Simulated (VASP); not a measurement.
## Rb: relaxation of cell and atoms with PBE

Crystal: Rb.

```xyz
2
Lattice="1.5683 -2.7194 0.0000 1.5683 2.7194 0.0000 0.0000 0.0000 5.2424" Properties=species:S:1:pos:R:3 pbc="T T T"
Rb    1.5683   -1.8129    3.9318
Rb    1.5683    1.8129    1.3106
```

This isn't the form of Rb at room conditions, which is bcc.

```
Program                : VASP 6.6.1
Task                   : relaxation of cell and atoms
Functional             : PBE
Potentials or basis    : VASP PAW PBE potentials, release 64 (Rb_sv)
Cutoff                 : 600 eV
k mesh                 : 16 × 16 × 8
Occupations            : gaussian, width 0.1 eV
Spin                   : no spin polarisation
Target pressure        : 50 GPa
Dipole correction      : no
Further INCAR settings : ALGO = Fast; EDIFF = 1e-06; IBRION = 2; EDIFFG = -0.008; NSW = 70; ISIF = 3
```

```json
{
  "Relaxed volume": "18.10 Å³/atom",
  "Relaxed cell": "a = 2.950 Å, b = 2.950 Å, c = 4.804 Å, α = 90.00°, β = 90.00°, γ = 120.02°",
  "Space group after relaxing (to 0.1 Å)": "P6_3/mmc (No. 194)",
  "Energy change on relaxing (the run minimises the enthalpy)": "+996.0 meV/atom",
  "Ionic steps": "9",
  "Pressure after relaxing": "50.0 GPa",
  "Band gap on the k mesh": "zero (bands 9 and 10 overlap by 2.91 eV)"
}
```

The path:
| step | energy change (eV) | largest force (eV/Å) | pressure (GPa) | volume (Å³) |
| --- | --- | --- | --- | --- |
| 1 | 0.0000 | 0.0003 | 29.77 | 44.72 |
| 2 | 5.4932 | 0.0020 | 113.21 | 28.82 |
| 3 | 1.8488 | 0.0004 | 47.92 | 36.69 |
| 4 | 1.9534 | 0.0004 | 49.74 | 36.35 |
| 5 | 2.0018 | 0.0005 | 50.20 | 36.19 |
| 6 | 2.0195 | 0.0006 | 50.43 | 36.11 |
| 7 | 2.0232 | 0.0005 | 50.47 | 36.10 |
| 8 | 1.9433 | 0.0002 | 49.31 | 36.35 |
| 9 | 1.9920 | 0.0004 | 50.01 | 36.20 |

Final structure:
```
Rb
1.0
     1.47463   -2.55499    0.00000
     1.47463    2.55499    0.00000
     0.00000    0.00000    4.80375
Rb
2
Direct
  0.83333 0.16667 0.75000
  0.16667 0.83333 0.25000
```

Levels at points of the mesh, in eV from the Fermi level:
```tsv
k point	band 7	band 8	band 9	band 10	band 11	band 12
(0.00, 0.00, 0.00)	-11.63	-11.59	-0.69	-0.68	4.09	4.10
(0.50, 0.00, 0.00)	-13.39	-12.35	-1.87	-0.65	0.64	3.63
(0.50, 0.50, 0.00)	-13.39	-12.34	-1.87	-0.65	0.65	3.64
(0.00, 0.00, 0.50)	-12.01	-12.01	0.52	0.52	4.04	4.04
(0.50, 0.00, 0.50)	-13.15	-13.15	-1.32	-1.32	0.65	0.65
(0.50, 0.50, 0.50)	-13.15	-13.15	-1.31	-1.31	0.65	0.65
```

It took 13 min on 1 thread of Intel(R) Xeon(R) 6975P-C (Granite Rapids), with other jobs on the host, peak memory 0.39 GiB.

Caveat: the cell is relaxed towards a set pressure, so the run minimises the enthalpy, not the energy; the volume moved by over 15 % at a fixed basis, so the end points are rough.
